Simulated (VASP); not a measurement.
# BiRh2 (Fm-3m) in VASP: single point with r2SCAN

Aim: the single point of BiRh2 with r2SCAN.

Program: VASP 6.6.1. These are calculated values, not measurements. Logs are shortened: lines on timing, memory, paths and dates and some standing lists are left out, and cuts for length are marked.

## Step 1: The cell of the first run

The structure is cubic, space group Fm-3m (No. 225). The conventional cell has a = 6.123 Å, b = 6.123 Å, c = 6.123 Å, α = 90.00°, β = 90.00°, γ = 90.00°. Within 3.5 Å of Bi (site symmetry m-3m) lie 8 Rh at 2.65 Å. Rh (site symmetry -43m) has 4 Bi at 2.65 Å and 6 Rh at 3.06 Å within 3.5 Å.

## Step 2: Single point, r2SCAN

Contents of POSCAR:

```
BiRh2
1.0
    0.0000000000      3.0615240000      3.0615240000
    3.0615240000      0.0000000000      3.0615240000
    3.0615240000      3.0615240000      0.0000000000
Bi Rh
1 2
Direct
    0.0000000000      0.0000000000      0.0000000000
    0.2500000000      0.2500000000      0.2500000000
    0.7500000000      0.7500000000      0.7500000000
```

Contents of INCAR.step1:

```
PREC = Accurate
ENCUT = 550
ISMEAR = -1
SIGMA = 0.0269
LREAL = F
LASPH = T
NELM = 120
NBANDS = 30
GGA = PE
ALGO = Normal
EDIFF = 1E-5
LWAVE = T
LCHARG = F
GGA_COMPAT = F
```

Contents of INCAR.step2:

```
PREC = Accurate
ENCUT = 550
EDIFF = 1E-6
ISMEAR = -1
SIGMA = 0.0269
LREAL = F
LASPH = T
NELM = 120
ALGO = Normal
ISIF = 2
LWAVE = F
LCHARG = F
METAGGA = R2SCAN
LMIXTAU = T
NBANDS = 30
ISTART = 1
GGA_COMPAT = F
```

Contents of KPOINTS:

```
Automatic mesh
0
Gamma
  10 10 10
```

Potentials or basis: VASP PAW PBE potentials, release 64 (Bi_d, Rh_pv).

Command:

```sh
> cat potpaw_PBE.64/Bi_d/POTCAR potpaw_PBE.64/Rh_pv/POTCAR > POTCAR
> cp INCAR.step1 INCAR
> mpirun -np 1 vasp_std > vasp.out
> cp INCAR.step2 INCAR
> mpirun -np 1 vasp_std > vasp.out
```

OUTCAR:

```text
PREC = Accurate
   ENCUT = 550
   EDIFF = 1E-6
   ISMEAR = -1
   LREAL = F
   LASPH = T
   NELM = 120
   ISIF = 2
   METAGGA = R2SCAN
   ISTART = 1

 ion  position               nearest neighbor table
   1  0.000  0.000  0.000-   3 2.65   3 2.65   3 2.65   2 2.65   2 2.65   2 2.65   3 2.65   2 2.65

   2  0.250  0.250  0.250-   1 2.65   1 2.65   1 2.65   1 2.65   3 3.06   3 3.06   3 3.06   3 3.06
                             3 3.06   3 3.06
   3  0.750  0.750  0.750-   1 2.65   1 2.65   1 2.65   1 2.65   2 3.06   2 3.06   2 3.06   2 3.06
                             2 3.06   2 3.06

  LATTYP: Found a face centered cubic cell.
 ALAT       =     6.1230480000

  Lattice vectors:

 A1 = (   0.0000000000,   3.0615240000,   3.0615240000)
 A2 = (   3.0615240000,   0.0000000000,   3.0615240000)
 A3 = (   3.0615240000,   3.0615240000,   0.0000000000)

Analysis of symmetry for initial positions (statically):
=====================================================================
 Subroutine PRICEL returns:
 Original cell was already a primitive cell.

 Routine SETGRP: Setting up the symmetry group for a
 face centered cubic supercell.

 Subroutine GETGRP returns: Found 48 space group operations
 (whereof 48 operations were pure point group operations)
 out of a pool of 48 trial point group operations.

The static configuration has the point symmetry O_h .

Analysis of symmetry for dynamics (positions and initial velocities):
=====================================================================
 Subroutine PRICEL returns:
 Original cell was already a primitive cell.

 Routine SETGRP: Setting up the symmetry group for a
 face centered cubic supercell.

 Subroutine GETGRP returns: Found 48 space group operations
 (whereof 48 operations were pure point group operations)
 out of a pool of 48 trial point group operations.

The dynamic configuration has the point symmetry O_h .

 Subroutine INISYM returns: Found 48 space group operations
 (whereof 48 operations are pure point group operations),
 and found     1 'primitive' translations

----------------------------------------------------------------------------------------

                                     Primitive cell

  volume of cell :      57.3909

[... 85 lines left out ...]
   LNONCOLLINEAR =      F non collinear calculations
   LSORBIT =      F    spin-orbit coupling
   LASPH  =      T    aspherical Exc in radial PAW
   ENCUT  =  550.0 eV  40.42 Ry    6.36 a.u.   8.28  8.28  8.28*2*pi/ulx,y,z
   NELM   =    120;   NELMIN=  2; NELMDL=  0     # of ELM steps
   EDIFF  = 0.1E-05   stopping-criterion for ELM
   LREAL  =      F    real-space projection
   EDIFFG = 0.1E-04   stopping-criterion for IOM
   NSW    =      0    number of steps for IOM
   IBRION =     -1    ionic relax: 0-MD 1-quasi-New 2-CG
   NFREE  =      0    steps in history (QN), initial steepest desc. (CG)
   ISIF   =      2    stress and relaxation
   ISYM   =      2    0-nonsym 1-usesym 2-fastsym
   POTIM  = 0.5000    time-step for ionic-motion
   TEBEG  =    0.0;   TEEND  =   0.0 temperature during run
   PSTRESS=    0.0 pullay stress
   NELECT =      45.0000    total number of electrons
   NUPDOWN=      -1.0000    fix difference up-down
   EMIN   =  10.00;   EMAX   =-10.00  energy-range for DOS
   EFERMI =   0.00;   METHOD = LEGACY
   ISMEAR =    -1;   SIGMA  =   0.03  broadening in eV -4-tet -1-fermi 0-gaus
   EFERMI_NEDOS =   21; number of points for ismear=-14 and -15
   IALGO  =     38    algorithm
   IMIX   =      4    mixing-type and parameters
     AMIX     =   0.40;   BMIX     =  1.00
     AMIX_MAG =   1.60;   BMIX_MAG =  1.00
  volume/ion in A,a.u.               =      19.13       129.10
  Fermi-wavevector in a.u.,A,eV,Ry     =   1.509610  2.852749 31.006607  2.278921
  Thomas-Fermi vector in A             =   2.619909
   LORBIT       =      0    0 simple, 1 ext, 2 COOP (PROOUT), +10 PAW based schemes
   METAGGA = R2SCAN    functional components
   LHFCALC =     F    Hartree Fock is set to
   AEXX    =    0.0000 exact exchange contribution
   IVDW    =     0    specifies the selected vdW correction
   LEPSILON=     F    determine dielectric tensor
   LRPA    =     F    only Hartree local field effects (RPA)
 non-spin polarized calculation
  energy-cutoff  :      550.00
  volume of cell :       57.39
 maximum number of plane-waves:      1701
 NGX is ok and might be reduce to    36

 number of electron      45.0000002 magnetization

 Free energy of the ion-electron system (eV)
  ---------------------------------------------------
  ext. energy  EPLUGINS =         0.00000000
  ---------------------------------------------------
  free energy    TOTEN  =      -106.46781848 eV

  energy without entropy =     -106.46422567  energy(sigma->0) =     -106.46602207

 E-fermi :   9.2673     XC(G=0): -12.9571

 val. band max:        9.2174423809   @ k =   0.5000   0.3000   0.1000
 cond. band min:       9.2932694724   @ k =   0.5000   0.4000   0.1000
 fundamental gap:      0.0758270914
 Fermi energy:         9.2673239476

 k-point     1 :       0.0000    0.0000    0.0000
  band No.  band energies     occupation
      1     -37.9649      2.00000
      2     -37.9649      2.00000
      3     -37.9649      2.00000
      4     -37.8687      2.00000
      5     -37.8687      2.00000
      6     -37.8687      2.00000
[... 781 lines left out ...]
     29      20.0156      0.00000
     30      21.3509      0.00000

 [... further k-points ...]

------------------------ aborting loop because EDIFF is reached ----------------------------------------

  FORCE on cell =-STRESS in cart. coord.  units (eV):
  Direction    XX          YY          ZZ          XY          YZ          ZX
  --------------------------------------------------------------------------------------
  -------------------------------------------------------------------------------------
  Total        1.1528327      1.1528327      1.1528327      0.0000000     -0.0000000      0.0000000
  in kB       32.1835446     32.1835446     32.1835446      0.0000000     -0.0000000      0.0000000
  external PRESSURE =      32.1835446 kB  Pullay stress =       0.0000000 kB

 VOLUME and BASIS-vectors are now :
 -----------------------------------------------------------------------------
  energy-cutoff  :      550.00
  volume of cell :       57.39
      direct lattice vectors                 reciprocal lattice vectors
     0.000000000  3.061524000  3.061524000    -0.163317354  0.163317354  0.163317354
     3.061524000  0.000000000  3.061524000     0.163317354 -0.163317354  0.163317354
     3.061524000  3.061524000  0.000000000     0.163317354  0.163317354 -0.163317354

 POSITION                                       TOTAL-FORCE (eV/Angst)
 -----------------------------------------------------------------------------------
      0.00000      0.00000      0.00000         0.000000     -0.000000     -0.000000
      1.53076      1.53076      1.53076         0.000000     -0.000000      0.000000
      4.59229      4.59229      4.59229        -0.000000      0.000000     -0.000000
 -----------------------------------------------------------------------------------
    total drift:                                0.000000      0.000000      0.000000

  FREE ENERGIE OF THE ION-ELECTRON SYSTEM (eV)
  ---------------------------------------------------
  free  energy   TOTEN  =      -106.4678184758 eV

  energy  without entropy=     -106.4642256729  energy(sigma->0) =     -106.46602207
```

OSZICAR.step1:

```text
N       E                     dE             d eps       ncg     rms          rms(c)
DAV:   1     0.565372255356E+03    0.56537E+03   -0.26783E+04  2852   0.193E+03
DAV:   2     0.159203744224E+02   -0.54945E+03   -0.53262E+03  2880   0.561E+02
DAV:   3    -0.172635822146E+02   -0.33184E+02   -0.32091E+02  3182   0.144E+02
DAV:   4    -0.181298750546E+02   -0.86629E+00   -0.86493E+00  3204   0.236E+01
DAV:   5    -0.181627524900E+02   -0.32877E-01   -0.32876E-01  4086   0.467E+00    0.847E+00
DAV:   6    -0.179715604335E+02    0.19119E+00   -0.82066E-01  3192   0.772E+00    0.370E+00
DAV:   7    -0.179414430231E+02    0.30117E-01   -0.10127E-01  3702   0.351E+00    0.249E+00
DAV:   8    -0.179342184371E+02    0.72246E-02   -0.32784E-02  3324   0.176E+00    0.229E-01
DAV:   9    -0.179336468805E+02    0.57156E-03   -0.38704E-03  3396   0.706E-01    0.339E-02
DAV:  10    -0.179336454882E+02    0.13923E-05   -0.10106E-04  3334   0.105E-01    0.238E-02
DAV:  11    -0.179336550248E+02   -0.95366E-05   -0.34808E-05  3040   0.567E-02
   1 F= -.17933655E+02 E0= -.17931673E+02  d E =-.396418E-02
```

It took 8.1 min on 1 thread of Intel Xeon 8481C, shared host; peak memory 0.26 GiB.

Results:

```yaml
Free_energy: -106.4678 eV
Pressure: 3.2 GPa
Band_gap_on_the_k_mesh: zero (an odd number of electrons rules out a gap without spin polarisation)
```

Levels at points of the mesh, in eV from the Fermi level:
```tsv
k point	band 20	band 21	band 22	band 23	band 24	band 25	band 26	band 27
(0.00, 0.00, 0.00)	-0.71	0.29	0.29	2.29	5.29	5.29	5.29	5.93
(0.50, 0.00, 0.00)	-1.88	-1.65	-1.65	-1.01	3.97	3.97	4.07	7.81
(0.50, 0.50, 0.00)	-1.47	-0.79	-0.37	-0.37	0.22	0.95	5.26	5.53
```

Caveat: the cell stands under pressure; the PAW data sets were made with another functional, which shifts forces and pressure a little; spin-orbit coupling is left out, which moves the levels of the heavy elements.

The gap in the log of VASP goes by the Fermi energy; the results here count the filled bands.